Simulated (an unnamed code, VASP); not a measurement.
# One calculation of Al, two programs

```
Al
1.0
    -3.32655    2.91526    1.37965
     2.91526   -3.32655    1.37965
     2.41111    2.41111   -2.13292
Al
2
Direct
  0.98966 0.01034 0.00000
  0.76034 0.23966 0.50000
```

Alike in both runs: task single point; functional PBEsol; k mesh 18 × 18 × 12; occupations fermi-dirac, width 0.1 eV; no spin polarisation.

|  | VASP | unnamed code |
| --- | --- | --- |
| version | VASP 6.6.1 | unnamed code |
| potentials or method | VASP PAW PBE potentials, release 64 (Al) | plane waves (420 eV) with PAW, scalar-relativistic |
| plane-wave cutoff (eV) | 500 | 420 |
| valence electrons in the cell | 6 | 6 |

|  | VASP | unnamed code | unnamed code less VASP |
| --- | --- | --- | --- |
| pressure (GPa) | -2.7 | -2.8 | -0.05 |
| traceless stress, the component that is largest in VASP (GPa) | 0.15 | 0.15 | +0.004 |

VASP's potentials were made for PBE, not for PBEsol, and the unnamed code warns of the same on its side. The functional is the same, so the differences come from potentials, cutoffs and numerics.

How long it took:

- unnamed code: 11 s of wall time on 2 threads of an Arm Neoverse V1.

Each time is that of a single run on a shared host, so it is rough. A time includes anything else that the run computed. The unnamed code was a development build. These times show the scale of the cost.
